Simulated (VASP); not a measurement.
The system is TaAl5B.

```xyz
7
Lattice="4.3853 0.0000 0.0000 -2.1927 3.7978 0.0000 0.0000 0.0000 7.3651" Properties=species:S:1:pos:R:3 pbc="T T T"
Ta    2.1927    1.2659    3.6825
Al   -1.0642    3.1463    3.6825
Al    0.0000    1.3030    3.6825
Al    1.0642    3.1463    3.6825
Al    2.1927    1.2659    6.5145
Al    2.1927    1.2659    0.8506
B     0.0000    0.0000    0.0000
```

The cell was generated, and may not be a known phase.

```yaml
Program: VASP 6.6.1
Task: relaxation of cell and atoms
Functional: PBE
Potentials_or_basis: VASP PAW PBE potentials, release 64 (Ta_pv, Al, B)
Cutoff: 500 eV
k_mesh: 4 × 4 × 2
Occupations: gaussian, width 0.2 eV
Spin: no spin polarisation
```

At the start: pressure 58.7 GPa; volume 17.52 Å³/atom.

Task: How do energy, volume and symmetry change on relaxing?

Result: Over 14 steps the energy falls by 2164.3 meV/atom and the volume is 26.45 Å³/atom (+51.0 %); space group P-6m2 (No. 187, to 0.1 Å) before and after.

The path:
| step | energy change (eV) | largest force (eV/Å) | pressure (GPa) | volume (Å³) |
| --- | --- | --- | --- | --- |
| 1 | 0.0000 | 21.2531 | 58.66 | 122.66 |
| 2 | -9.3759 | 5.7657 | -1.62 | 273.78 |
| 3 | -14.2158 | 1.7703 | 3.72 | 183.76 |
| 4 | -14.2029 | 1.8256 | 2.87 | 187.31 |
| 5 | -14.2117 | 1.7773 | 3.21 | 185.85 |
| 6 | -14.7256 | 1.4177 | -2.32 | 201.19 |
| 7 | -14.7305 | 1.4588 | -1.88 | 199.56 |
| 8 | -14.9762 | 1.0240 | -1.43 | 193.93 |
| 9 | -15.1097 | 0.6458 | 0.07 | 185.04 |
| 10 | -15.1204 | 0.5341 | -0.49 | 187.59 |
| 11 | -15.1227 | 0.5635 | -0.35 | 186.90 |
| 12 | -15.1487 | 0.1014 | 0.13 | 184.56 |
| 13 | -15.1494 | 0.0885 | 0.06 | 184.88 |
| 14 | -15.1500 | 0.0033 | 0.00 | 185.18 |

Final structure:
```cif
data_structure
_symmetry_space_group_name_H-M 'P 1'
_symmetry_Int_Tables_number 1
_cell_length_a 5.3129
_cell_length_b 5.3129
_cell_length_c 7.5751
_cell_angle_alpha 90.000
_cell_angle_beta 90.000
_cell_angle_gamma 120.000
_cell_volume 185.18
loop_
_atom_site_label
_atom_site_type_symbol
_atom_site_fract_x
_atom_site_fract_y
_atom_site_fract_z
_atom_site_occupancy
Ta1 Ta 0.66667 0.33333 0.50000 1
Al1 Al 0.16656 0.83344 0.50000 1
Al2 Al 0.16656 0.33312 0.50000 1
Al3 Al 0.66688 0.83344 0.50000 1
Al4 Al 0.66667 0.33333 0.83356 1
Al5 Al 0.66667 0.33333 0.16644 1
B1 B 0.00000 0.00000 0.00000 1
```

Caveat: the k points lie up to 0.41 Å⁻¹ apart in the final cell, too coarse for converged energies and pressures of a metal; the volume moved by over 15 % at a fixed basis, so the end points are rough.

The PBE cell relaxation behind this (7 atoms in its input) needed 2.6 min on one MPI rank of Intel Xeon 8481C. The command was `mpirun -np 1 vasp_std > vasp.out`. The host was shared with other jobs, which can slow a run.
